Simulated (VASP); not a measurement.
A run of VASP 6.6.1 is set up as follows.

File INCAR:

```
SYSTEM = ZnO
  PREC = Accurate
  ENCUT = 520
  EDIFF = 1E-6
  ISMEAR = 0
  SIGMA = 0.02
  LREAL = .FALSE.
  LASPH = .TRUE.
  NELM = 120
  ALGO = Normal
  ISIF = 2
  LWAVE = .FALSE.
  LCHARG = .FALSE.
  LDIPOL = .TRUE.
  IDIPOL = 3
  DIPOL = 0.5 0.5 0.500
  GGA = PE
  NBANDS = 16
  GGA_COMPAT = .FALSE.
  NELMDL = -8
```

File KPOINTS:

```
Automatic mesh
0
G
  9 9 1
  0 0 0
```

File POSCAR:

```
ZnO
1.0
    3.4090000000      0.0000000000      0.0000000000
   -1.7045000000      2.9522806015      0.0000000000
    0.0000000000      0.0000000000     28.0000000000
Zn O
1 1
Direct
    0.3333333333      0.6666666667      0.5127500000
    0.6666666667      0.3333333333      0.4872500000
```

Potentials or basis: VASP PAW PBE potentials, release 64 (Zn, O).

The run is started by

```sh
$ cat potpaw_PBE.64/Zn/POTCAR potpaw_PBE.64/O/POTCAR > POTCAR
$ mpirun -np 1 vasp_std > vasp.out
```

Q: Predict the band gap on the k mesh.

A: 1.17 eV.

Q: Estimate the largest force.

A: 2.842 eV/Å.

Forces on the atoms (eV/Å):
```
Zn   0.000  0.000 -2.842
O    0.000  0.000  2.842
```

Timing: the PBE single point behind this (2 atoms in its input) took 2.4 min of wall time on one MPI rank of Intel Xeon 8481C. The host was shared, so the time is rough.
